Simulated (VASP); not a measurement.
# Cr (Fd-3m) in VASP: a series of runs

Cr is run at these levels: r2SCAN; tasks: single point, relaxation of cell and atoms.

Everything below comes from runs of VASP 6.6.1. Logs are shortened: lines on timing, memory, paths and dates and some standing lists are left out, and cuts for length are marked.

**1. The cell of the first run**

It takes space group Fd-3m (No. 227, cubic). Conventional cell: a = 5.048 Å, b = 5.048 Å, c = 5.048 Å, α = 90.00°, β = 90.00°, γ = 90.00°. Within 2.9 Å of Cr (site symmetry -43m) lie 4 Cr at 2.19 Å.

**2. Single point, r2SCAN, collinear spin, ferromagnetic start**

The input, POSCAR:

```
Cr
1.0
    0.0000000000      2.5239881335      2.5239881335
    2.5239881335      0.0000000000      2.5239881335
    2.5239881335      2.5239881335      0.0000000000
Cr
2
Direct
    0.5000000000      0.5000000000      0.5000000000
    0.7500000000      0.7500000000      0.7500000000
```

The input, INCAR.step1:

```
PREC     = Accurate       # precision mode
ENCUT    = 520            # plane-wave cutoff, eV
ISMEAR   = 0              # smearing method
SIGMA    = 0.1            # smearing width, eV
LREAL    = False          # projectors in reciprocal space
LASPH    = True           # aspherical terms in the spheres
NELM     = 150            # most SCF steps
ISPIN    = 2              # spin polarisation
MAGMOM   = 0.22 0.22      # initial moments
LMAXMIX  = 4              # l up to which the mixer works
NBANDS   = 23             # bands
GGA      = PE             # functional
ALGO     = Normal         # electronic algorithm
EDIFF    = 1E-4           # SCF threshold, eV
LWAVE    = True           # write WAVECAR
LCHARG   = False          # write CHGCAR
```

The input, INCAR.step2:

```
PREC     = Accurate       # precision mode
ENCUT    = 520            # plane-wave cutoff, eV
EDIFF    = 1E-6           # SCF threshold, eV
ISMEAR   = 0              # smearing method
SIGMA    = 0.1            # smearing width, eV
LREAL    = False          # projectors in reciprocal space
LASPH    = True           # aspherical terms in the spheres
NELM     = 150            # most SCF steps
ALGO     = Normal         # electronic algorithm
ISIF     = 2              # what is computed and relaxed
LWAVE    = False          # write WAVECAR
LCHARG   = True           # write CHGCAR
ISPIN    = 2              # spin polarisation
MAGMOM   = 0.22 0.22      # initial moments
LORBIT   = 11             # projections on sites
LMAXMIX  = 4              # l up to which the mixer works
METAGGA  = R2SCAN         # meta-GGA
LMIXTAU  = True         
LELF     = True           # ELF
LVHAR    = True         
NBANDS   = 23             # bands
ISTART   = 1
```

The input, KPOINTS:

```
Automatic mesh
0
Gamma
  6 6 6
```

Potentials or basis: VASP PAW PBE potentials, release 64 (Cr_pv).

On the command line:

```
$ cat potpaw_PBE.64/Cr_pv/POTCAR > POTCAR
$ cp INCAR.step1 INCAR
$ mpirun -np 1 vasp_std > vasp.out
$ cp INCAR.step2 INCAR
$ mpirun -np 1 vasp_std > vasp.out
```

OUTCAR:

```text
PREC = Accurate
   ENCUT = 520
   EDIFF = 1E-6
   ISMEAR = 0
   LREAL = False
   LASPH = True
   NELM = 150
   ISIF = 2
   ISPIN = 2
   LORBIT = 11
   METAGGA = R2SCAN
   ISTART = 1

 ion  position               nearest neighbor table
   1  0.500  0.500  0.500-   2 2.19   2 2.19   2 2.19   2 2.19
   2  0.750  0.750  0.750-   1 2.19   1 2.19   1 2.19   1 2.19

  LATTYP: Found a face centered cubic cell.
 ALAT       =     5.0479762670

  Lattice vectors:

 A1 = (   0.0000000000,   2.5239881335,   2.5239881335)
 A2 = (   2.5239881335,   0.0000000000,   2.5239881335)
 A3 = (   2.5239881335,   2.5239881335,   0.0000000000)

Analysis of symmetry for initial positions (statically):
=====================================================================
 Subroutine PRICEL returns:
 Original cell was already a primitive cell.

 Routine SETGRP: Setting up the symmetry group for a
 face centered cubic supercell.

 Subroutine GETGRP returns: Found 48 space group operations
 (whereof 24 operations were pure point group operations)
 out of a pool of 48 trial point group operations.

The static configuration has the point symmetry T_d .
 The point group associated with its full space group is O_h .

Analysis of symmetry for dynamics (positions and initial velocities):
=====================================================================
 Subroutine PRICEL returns:
 Original cell was already a primitive cell.

 Routine SETGRP: Setting up the symmetry group for a
 face centered cubic supercell.

 Subroutine GETGRP returns: Found 48 space group operations
 (whereof 24 operations were pure point group operations)
 out of a pool of 48 trial point group operations.

The dynamic configuration has the point symmetry T_d .
 The point group associated with its full space group is O_h .

Analysis of structural, dynamic, and magnetic symmetry:
=====================================================================
 Subroutine PRICEL returns:
 Original cell was already a primitive cell.

 Routine SETGRP: Setting up the symmetry group for a
 face centered cubic supercell.

 Subroutine GETGRP returns: Found 48 space group operations
 (whereof 24 operations were pure point group operations)
 out of a pool of 48 trial point group operations.

The overall configuration has the point symmetry T_d .
 The point group associated with its full space group is O_h .

 Subroutine INISYM returns: Found 48 space group operations
 (whereof 24 operations are pure point group operations),
 and found     1 'primitive' translations

----------------------------------------------------------------------------------------

                                     Primitive cell

  volume of cell :      32.1582

  direct lattice vectors                    reciprocal lattice vectors
     0.000000000  2.523988134  2.523988134    -0.198099188  0.198099188  0.198099188
     2.523988134  0.000000000  2.523988134     0.198099188 -0.198099188  0.198099188
     2.523988134  2.523988134  0.000000000     0.198099188  0.198099188 -0.198099188

  length of vectors
     3.569458250  3.569458250  3.569458250     0.343117859  0.343117859  0.343117859

  position of ions in fractional coordinates (direct lattice)
     0.500000000  0.500000000  0.500000000
     0.750000000  0.750000000  0.750000000

  ion indices of the primitive-cell ions
   primitive index   ion index
                 1           1
                 2           2

----------------------------------------------------------------------------------------

 KPOINTS: Automatic mesh

Automatic generation of k-mesh.
 Grid dimensions read from file:
 generate k-points for:    6    6    6

 Generating k-lattice:

  Cartesian coordinates                     Fractional coordinates (reciprocal lattice)
    -0.033016531  0.033016531  0.033016531     0.166666667  0.000000000  0.000000000
     0.033016531 -0.033016531  0.033016531     0.000000000  0.166666667  0.000000000
     0.033016531  0.033016531 -0.033016531     0.000000000  0.000000000  0.166666667

  Length of vectors
     0.057186310  0.057186310  0.057186310

  Shift w.r.t. Gamma in fractional coordinates (k-lattice)
     0.000000000  0.000000000  0.000000000

 Subroutine IBZKPT returns following result:
 ===========================================

 Found     16 irreducible k-points:

 Following reciprocal coordinates:
            Coordinates               Weight
  0.000000  0.000000  0.000000      1.000000
  0.166667  0.000000  0.000000      8.000000
  0.333333  0.000000  0.000000      8.000000
  0.500000  0.000000  0.000000      4.000000
  0.166667  0.166667  0.000000      6.000000
  0.333333  0.166667  0.000000     24.000000
[... 8 lines left out ...]
 -0.333333  0.333333  0.166667     24.000000
 -0.333333  0.500000  0.166667     12.000000
   k-points           NKPTS =     16   k-points in BZ     NKDIM =     16   number of bands    NBANDS=     23
[... 30 lines left out ...]
   EMIN   =  10.00;   EMAX   =-10.00  energy-range for DOS
   EFERMI =   0.00;   METHOD = LEGACY
   ISMEAR =     0;   SIGMA  =   0.10  broadening in eV -4-tet -1-fermi 0-gaus
   EFERMI_NEDOS =   21; number of points for ismear=-14 and -15
   IALGO  =     38    algorithm
   IMIX   =      4    mixing-type and parameters
     AMIX     =   0.40;   BMIX     =  1.00
     AMIX_MAG =   1.60;   BMIX_MAG =  1.00
  volume/ion in A,a.u.               =      16.08       108.51
  Fermi-wavevector in a.u.,A,eV,Ry     =   1.484959  2.806167 30.002270  2.205105
  Thomas-Fermi vector in A             =   2.598431
   LORBIT       =     11    0 simple, 1 ext, 2 COOP (PROOUT), +10 PAW based schemes
   METAGGA = R2SCAN    functional components
   LHFCALC =     F    Hartree Fock is set to
   AEXX    =    0.0000 exact exchange contribution
   IVDW    =     0    specifies the selected vdW correction
   LEPSILON=     F    determine dielectric tensor
   LRPA    =     F    only Hartree local field effects (RPA)
 spin polarized calculation
 Gauss-broadening in eV      SIGMA  =   0.10
  energy-cutoff  :      520.00
  volume of cell :       32.16
 maximum number of plane-waves:       893
 NGX is ok and might be reduce to    28
   NGX = 13   NGY = 13   NGZ = 13

 number of electron      24.0000020 magnetization      -0.0011629

 number of electron      24.0000020 magnetization       0.0000238

 Free energy of the ion-electron system (eV)
  ---------------------------------------------------
  ext. energy  EPLUGINS =         0.00000000
  ---------------------------------------------------
  free energy    TOTEN  =       -24.93813733 eV

  energy without entropy =      -24.92376440  energy(sigma->0) =      -24.93095086

 E-fermi :   6.5329     XC(G=0): -12.3451

 val. band max:        6.4752990758   @ k =   0.3333   0.1667   0.0000
 cond. band min:       6.6137361886   @ k =   0.5000   0.1667   0.0000
 fundamental gap:      0.1384371129
 Fermi energy:         6.5329376109

 spin component 1

 k-point     1 :       0.0000    0.0000    0.0000
  band No.  band energies     occupation
      1     -37.7410      1.00000
      2     -37.7410      1.00000
      3     -37.7410      1.00000
      4     -36.8300      1.00000
      5     -36.8300      1.00000
      6     -36.8299      1.00000
[... 15 lines left out ...]
     22      21.3359      0.00000
     23      22.0611      0.00000
[... 366 lines left out ...]
  band No.  band energies     occupation
      1     -37.9642      1.00000
      2     -37.9642      1.00000
      3     -37.2958      1.00000
      4     -37.2958      1.00000
      5     -36.6101      1.00000
      6     -36.6101      1.00000
[... 15 lines left out ...]
     22      11.7495      0.00000
     23      21.2467      0.00000
 Fermi energy:         6.5329376109

 spin component 2

 k-point     1 :       0.0000    0.0000    0.0000
  band No.  band energies     occupation
      1     -37.7410      1.00000
      2     -37.7410      1.00000
      3     -37.7409      1.00000
      4     -36.8299      1.00000
      5     -36.8299      1.00000
      6     -36.8299      1.00000
[... 15 lines left out ...]
     22      21.3359      0.00000
     23      22.0612      0.00000
[... 367 lines left out ...]
      1     -37.9642      1.00000
      2     -37.9642      1.00000
      3     -37.2958      1.00000
      4     -37.2958      1.00000
      5     -36.6101      1.00000
      6     -36.6101      1.00000
[... 15 lines left out ...]
     22      11.7496      0.00000
     23      21.2468      0.00000

------------------------ aborting loop because EDIFF is reached ----------------------------------------

  FORCE on cell =-STRESS in cart. coord.  units (eV):
  Direction    XX          YY          ZZ          XY          YZ          ZX
  --------------------------------------------------------------------------------------
  -------------------------------------------------------------------------------------
  Total        0.2508122      0.2508122      0.2508122      0.0000000     -0.0000000     -0.0000000
  in kB       12.4958953     12.4958953     12.4958953      0.0000000     -0.0000000     -0.0000000
  external PRESSURE =      12.4958953 kB  Pullay stress =       0.0000000 kB

 VOLUME and BASIS-vectors are now :
 -----------------------------------------------------------------------------
  energy-cutoff  :      520.00
  volume of cell :       32.16
      direct lattice vectors                 reciprocal lattice vectors
     0.000000000  2.523988134  2.523988134    -0.198099188  0.198099188  0.198099188
     2.523988134  0.000000000  2.523988134     0.198099188 -0.198099188  0.198099188
     2.523988134  2.523988134  0.000000000     0.198099188  0.198099188 -0.198099188

 POSITION                                       TOTAL-FORCE (eV/Angst)
 -----------------------------------------------------------------------------------
      2.52399      2.52399      2.52399        -0.000000     -0.000000     -0.000000
      3.78598      3.78598      3.78598         0.000000      0.000000      0.000000
 -----------------------------------------------------------------------------------
    total drift:                                0.000000      0.000000      0.000000

  FREE ENERGIE OF THE ION-ELECTRON SYSTEM (eV)
  ---------------------------------------------------
  free  energy   TOTEN  =       -24.9381373286 eV

  energy  without entropy=      -24.9237643978  energy(sigma->0) =      -24.93095086

 total charge

# of ion       s       p       d       tot
------------------------------------------
    1        0.786   6.207   4.475  11.468
    2        0.786   6.207   4.475  11.468
--------------------------------------------------
tot          1.572  12.413   8.950  22.935

 magnetization (x)

# of ion       s       p       d       tot
------------------------------------------
    1        0.000   0.000   0.000   0.000
    2        0.000   0.000   0.000   0.000
--------------------------------------------------
tot          0.000   0.000   0.000   0.000
```

Run time: 66 s. Hardware: 1 thread of AMD EPYC 9R45 (Zen 5), shared host; peak memory 0.15 GiB.

Results:

```
Free energy                                           : -24.9381 eV
Pressure                                              : 1.2 GPa
Band gap on the k mesh                                : zero (filled and empty bands overlap)
Net moment                                            : 0.00 μB per cell
Valence electrons inside the program's atomic spheres : Cr 11.47
```

Levels at points of the mesh, in eV from the Fermi level:
Spin up:
```tsv
k point	band 10	band 11	band 12	band 13	band 14	band 15
(0.00, 0.00, 0.00)	-1.21	-1.21	-1.21	1.18	1.18	1.18
(0.50, 0.00, 0.00)	-1.45	-1.21	-1.21	-0.12	2.09	2.09
(0.50, 0.50, 0.00)	-1.12	-0.13	-0.13	0.96	0.96	3.22
```
Spin down:
```
           k point  band 9  band 10  band 11  band 12  band 13  band 14  band 15  band 16
(0.00, 0.00, 0.00)   -1.52    -1.21    -1.21    -1.21     1.18     1.18     1.18     3.54
(0.50, 0.00, 0.00)   -1.45    -1.45    -1.21    -1.21    -0.12     2.09     2.09     3.01
(0.50, 0.50, 0.00)   -1.12    -1.12    -0.13    -0.13     0.96     0.96     3.22     3.22
```

Caveat: the PAW data sets were made with another functional, which shifts forces and pressure a little.

**3. Single point, r2SCAN**

This run uses another cell than the first one, of 16.00 Å³/atom, 0.995 times its volume.

The input, POSCAR:

```
Cr
1.0
    0.0000000000      2.5198107137      2.5198107137
    2.5198107137      0.0000000000      2.5198107137
    2.5198107137      2.5198107137      0.0000000000
Cr
2
Direct
    0.0000000000      0.0000000000      0.0000000000
    0.2500000000      0.2500000000      0.2500000000
```

The input, INCAR.step1:

```
SYSTEM = Cr
PREC = Accurate
ENCUT = 520
ISMEAR = 0
SIGMA = 0.1
LREAL = .False.
LASPH = .True.
NELM = 80
NBANDS = 19
GGA = PE
ALGO = Normal
EDIFF = 1E-4
LWAVE = .True.
LCHARG = .False.
```

The input, INCAR.step2:

```
SYSTEM = Cr
PREC = Accurate
ENCUT = 520
EDIFF = 1E-6
ISMEAR = 0
SIGMA = 0.1
LREAL = .False.
LASPH = .True.
NELM = 80
ALGO = Normal
ISIF = 2
LWAVE = .False.
LCHARG = .False.
METAGGA = R2SCAN
LMIXTAU = .True.
NBANDS = 19
ISTART = 1
```

The input, KPOINTS:

```
Automatic mesh
0
Gamma
  18 18 18
  0 0 0
```

Potentials or basis: VASP PAW PBE potentials, release 64 (Cr_pv).

On the command line:

```
$ cat potpaw_PBE.64/Cr_pv/POTCAR > POTCAR
$ cp INCAR.step1 INCAR
$ mpirun -np 1 vasp_std > vasp.out
$ cp INCAR.step2 INCAR
$ mpirun -np 1 vasp_std > vasp.out
```

It took 4.7 min on 1 thread of AMD EPYC 9R45 (Zen 5), shared host; peak memory 0.2 GiB.

It converged, with:

* Free energy: -24.9236 eV
* Pressure: 1.2 GPa
* Band gap on the k mesh: zero (band 12 reaches 6.96 eV, above the bottom of band 13 at 6.24 eV)

Levels at points of the mesh, in eV from the Fermi level:
```
           k point  band 10  band 11  band 12  band 13  band 14  band 15
(0.00, 0.00, 0.00)    -1.21    -1.21    -1.21     1.20     1.20     1.20
(0.50, 0.00, 0.00)    -1.46    -1.21    -1.21    -0.10     2.10     2.10
(0.50, 0.50, 0.00)    -1.12    -0.11    -0.11     0.96     0.96     3.25
```

Caveat: the PAW data sets were made with another functional, which shifts forces and pressure a little; the run has no spin polarisation. Spin polarisation is off, so any magnetic state and its effect on volume and gap are missing.

**4. Relaxation of cell and atoms, r2SCAN, collinear spin, ferromagnetic start**

This run uses another cell than the first one, of 14.95 Å³/atom, 0.930 times its volume.

The input, POSCAR:

```
Cr
1.0
    0.0000000000      2.4633814864      2.4633814864
    2.4633814864      0.0000000000      2.4633814864
    2.4633814864      2.4633814864      0.0000000000
Cr
2
Direct
    0.5000000000      0.5000000000      0.5000000000
    0.7500000000      0.7500000000      0.7500000000
```

The input, INCAR.step1:

```
PREC = Accurate ; ENCUT = 600
ISMEAR = 0 ; SIGMA = 0.1
LREAL = F ; LASPH = T
NELM = 150 ; ISPIN = 2
MAGMOM = 0.22 0.22 ; LMAXMIX = 4
GGA = PE ; ALGO = Normal
EDIFF = 1E-4 ; LWAVE = T
LCHARG = F
```

The input, INCAR.step2:

```
PREC = Accurate ; ENCUT = 600
EDIFF = 1E-7 ; ISMEAR = 0
SIGMA = 0.1 ; LREAL = F
LASPH = T ; NELM = 150
ALGO = Normal ; ISIF = 3
LWAVE = F ; LCHARG = F
ISPIN = 2 ; MAGMOM = 0.22 0.22
LORBIT = 11 ; LMAXMIX = 4
METAGGA = R2SCAN ; LMIXTAU = T
IBRION = 2 ; NSW = 90
EDIFFG = -0.04 ; ISTART = 1
```

The input, KPOINTS:

```
regular mesh
0
Gamma
  6 6 6
```

On the command line:

```
$ cat potpaw_PBE.64/Cr_pv/POTCAR > POTCAR
$ cp INCAR.step1 INCAR
$ mpirun -np 1 vasp_std > vasp.out
$ cp INCAR.step2 INCAR
$ mpirun -np 1 vasp_std > vasp.out
```

It took 3.2 min on 1 thread of AMD EPYC 9R45 (Zen 5), shared host; peak memory 0.16 GiB.

The run converged. Its results:

- Free energy: -24.9387 eV
- Relaxed volume: 16.26 Å³/atom
- Relaxed cell: a = 3.583 Å, b = 3.583 Å, c = 3.583 Å, α = 60.00°, β = 60.00°, γ = 60.00°
- Space group after relaxing (to 0.05 Å): Fd-3m (No. 227)
- Energy gained by relaxing: 39.4 meV/atom
- Ionic steps: 3
- Pressure after relaxing: -0.1 GPa
- Band gap on the k mesh: zero (filled and empty bands overlap)
- Net moment: 0.00 μB per cell
- Valence electrons inside the program's atomic spheres: Cr 11.45

Step by step:
| step | energy change (eV) | largest force (eV/Å) | pressure (GPa) | volume (Å³) |
| --- | --- | --- | --- | --- |
| 1 | 0.0000 | 0.0000 | 9.90 | 29.90 |
| 2 | -0.0540 | 0.0000 | -4.90 | 34.07 |
| 3 | -0.0789 | 0.0000 | -0.06 | 32.53 |

Final structure:
```cif
data_structure
_symmetry_space_group_name_H-M 'P 1'
_symmetry_Int_Tables_number 1
_cell_length_a 3.5830
_cell_length_b 3.5830
_cell_length_c 3.5830
_cell_angle_alpha 60.000
_cell_angle_beta 60.000
_cell_angle_gamma 60.000
_cell_volume 32.53
loop_
_atom_site_label
_atom_site_type_symbol
_atom_site_fract_x
_atom_site_fract_y
_atom_site_fract_z
_atom_site_occupancy
Cr1 Cr 0.50000 0.50000 0.50000 1
Cr2 Cr 0.75000 0.75000 0.75000 1
```

Levels at points of the mesh, in eV from the Fermi level:
Spin up:
| k point | band 10 | band 11 | band 12 | band 13 | band 14 | band 15 |
| --- | --- | --- | --- | --- | --- | --- |
| (0.00, 0.00, 0.00) | -1.19 | -1.19 | -1.19 | 1.18 | 1.18 | 1.18 |
| (0.50, 0.00, 0.00) | -1.41 | -1.19 | -1.19 | -0.13 | 2.07 | 2.07 |
| (0.50, 0.50, 0.00) | -1.10 | -0.15 | -0.15 | 0.96 | 0.96 | 3.18 |
Spin down:
```csv
k point,band 8,band 9,band 10,band 11,band 12,band 13,band 14,band 15,band 16
"(0.00, 0.00, 0.00)",-1.48,-1.48,-1.19,-1.19,-1.19,1.18,1.18,1.18,3.50
"(0.50, 0.00, 0.00)",-2.05,-1.41,-1.41,-1.19,-1.19,-0.13,2.07,2.07,2.98
"(0.50, 0.50, 0.00)",-2.71,-1.10,-1.10,-0.15,-0.15,0.96,0.96,3.18,3.18
```

Caveat: the k points lie up to 0.36 Å⁻¹ apart in the final cell; the PAW data sets were made with another functional, which shifts forces and pressure a little.

**5. Summary**

```csv
task,spin,cell,k mesh,cutoff (eV),gap on the mesh (eV),pressure (GPa),moment (μB)
single point,"collinear, ferromagnetic start","a = 3.569 Å, angles 60.0°, 2 atoms",6 × 6 × 6,520,none,1.2,0.00
single point,off,"a = 3.564 Å, angles 60.0°, 2 atoms",18 × 18 × 18,520,none,1.2,-
relaxation of cell and atoms,"collinear, ferromagnetic start","relaxed from a = 3.484 Å, angles 60.0°, 2 atoms",6 × 6 × 6,600,none,-0.1,0.00
```

Alike in all rows: level r2SCAN; potentials or basis VASP PAW PBE potentials, release 64 (Cr_pv); smearing gaussian 0.1 eV.

Caveats: some runs use coarse meshes; the PAW data sets were made with another functional, which shifts forces and pressure a little.

Total energies depend on the potentials used, so only differences within one code and one set of settings carry meaning.
